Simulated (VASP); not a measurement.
## Pt2I: single point with PBE

Pt2I:

```
CELL_PARAMETERS angstrom
1.80298 1.04095 5.57203
-1.80298 1.04095 5.57203
0.00000 -2.08191 5.57203
ATOMIC_POSITIONS crystal
Pt 0.78251 0.78251 0.78251
Pt 0.21749 0.21749 0.21749
I 0.00000 0.00000 0.00000
```

```
Program             : VASP 6.6.1
Task                : single point
Functional          : PBE
Potentials or basis : VASP PAW PBE potentials, release 64 (Pt, I)
Cutoff              : 500 eV
k mesh              : 6 × 6 × 6
Occupations         : gaussian, width 0.1 eV
Spin                : no spin polarisation
```

| Quantity | Value |
| --- | --- |
| Pressure | -0.4 GPa |
| Largest force | 0.025 eV/Å |
| Band gap on the k mesh | zero (an odd number of electrons rules out a gap without spin polarisation) |

Forces in eV/Å, atoms in the order of the input:
```
Pt   0.000  0.000 -0.025
Pt   0.000  0.000  0.025
I    0.000  0.000  0.000
```

Stress tensor (GPa, compression positive):
```
-0.30  0.00  0.00
 0.00 -0.30  0.00
 0.00  0.00 -0.49
```

Levels at points of the mesh, in eV from the Fermi level:
| k point | band 10 | band 11 | band 12 | band 13 | band 14 | band 15 | band 16 | band 17 |
| --- | --- | --- | --- | --- | --- | --- | --- | --- |
| (0.00, 0.00, 0.00) | -1.55 | -1.25 | -0.96 | -0.96 | 0.13 | 0.13 | 4.92 | 6.68 |
| (0.50, 0.00, 0.00) | -1.79 | -1.40 | -1.24 | -0.98 | 0.63 | 1.00 | 2.93 | 3.82 |
| (0.50, 0.50, 0.00) | -1.95 | -1.31 | -0.90 | -0.55 | -0.19 | -0.13 | 2.73 | 3.22 |
| (0.50, 0.50, 0.50) | -1.86 | -0.94 | -0.94 | -0.46 | 0.84 | 0.84 | 2.55 | 7.27 |

It took 3.2 min on 1 thread of Intel Xeon 8481C (shared host), peak memory 0.31 GiB.

Caveat: spin-orbit coupling is left out, which moves the levels of the heavy elements.
